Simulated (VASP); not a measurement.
**CdSnO2: relaxation of cell and atoms with PBE**

The system is CdSnO2.

```xyz
4
Lattice="2.8909 0.0000 0.0000 0.0000 2.8909 0.0000 0.0000 0.0000 7.2173" Properties=species:S:1:pos:R:3 pbc="T T T"
Cd    0.0000    0.0000    0.0000
Sn    0.0000    0.0000    3.6087
O     1.4455    1.4455    1.6600
O     1.4455    1.4455    5.5573
```

The cell was generated, and may not be a known phase.

```yaml
Program: VASP 6.6.1
Task: relaxation of cell and atoms
Functional: PBE
Potentials_or_basis: VASP PAW PBE potentials, release 64 (Cd, Sn_d, O)
Cutoff: 600 eV
k_mesh: 5 × 5 × 2
Occupations: gaussian, width 0.15 eV
Spin: no spin polarisation
Dipole_correction: no
Further_INCAR_settings: ALGO = Normal; EDIFF = 1e-07; IBRION = 2; EDIFFG = -0.08; NSW = 36; ISIF = 3
```

```yaml
Relaxed_volume: 14.07 Å³/atom
Relaxed_cell: a = 3.029 Å, b = 3.029 Å, c = 6.136 Å, α = 90.00°, β = 90.00°, γ = 90.00°
Space_group_after_relaxing_to_0.1_Å: P4/mmm (No. 123)
Energy_gained_by_relaxing: 261.6 meV/atom
Ionic_steps: 8
Pressure_after_relaxing: 0.1 GPa
Band_gap_on_the_k_mesh: zero (bands 19 and 20 overlap by 0.85 eV)
```

Forces in eV/Å, atoms in the order of the input:
```
Cd   0.000  0.000  0.000
Sn   0.000  0.000  0.000
O    0.000  0.000  0.002
O    0.000  0.000 -0.002
```

Step by step:
| step | energy change (eV) | largest force (eV/Å) | pressure (GPa) | volume (Å³) |
| --- | --- | --- | --- | --- |
| 1 | 0.0000 | 0.1469 | -4.74 | 60.32 |
| 2 | -0.9696 | 0.2651 | 0.47 | 56.06 |
| 3 | -1.0144 | 0.3312 | 2.39 | 55.16 |
| 4 | -1.0159 | 0.3507 | 2.99 | 54.91 |
| 5 | -1.0380 | 0.2212 | -1.14 | 56.90 |
| 6 | -1.0388 | 0.2408 | -0.51 | 56.57 |
| 7 | -1.0442 | 0.1266 | -0.24 | 56.44 |
| 8 | -1.0462 | 0.0023 | 0.08 | 56.29 |

Final structure:
```
Cd Sn O
1.0
     3.02881    0.00000    0.00000
     0.00000    3.02881    0.00000
     0.00000    0.00000    6.13641
Cd Sn O
1 1 2
Direct
  0.00000 0.00000 0.00000
  0.00000 0.00000 0.50000
  0.50000 0.50000 0.23584
  0.50000 0.50000 0.76416
```

Levels at points of the mesh, in eV from the Fermi level:
| k point | band 15 | band 16 | band 17 | band 18 | band 19 | band 20 | band 21 | band 22 | band 23 |
| --- | --- | --- | --- | --- | --- | --- | --- | --- | --- |
| (0.00, 0.00, 0.00) | -2.38 | -2.08 | -2.08 | -1.25 | -1.25 | 0.92 | 2.49 | 8.08 | 8.08 |
| (0.00, 0.00, 0.50) | -1.77 | -1.77 | -1.58 | -1.58 | -0.99 | -0.95 | 5.67 | 5.99 | 8.17 |

It took 2.6 min on 1 thread of Intel Xeon 8481C, on a shared host, peak memory 0.2 GiB.

Caveat: the k points lie up to 0.51 Å⁻¹ apart in the final cell, too coarse for converged energies and pressures of a metal; spin-orbit coupling is left out, which moves the levels of the heavy elements.
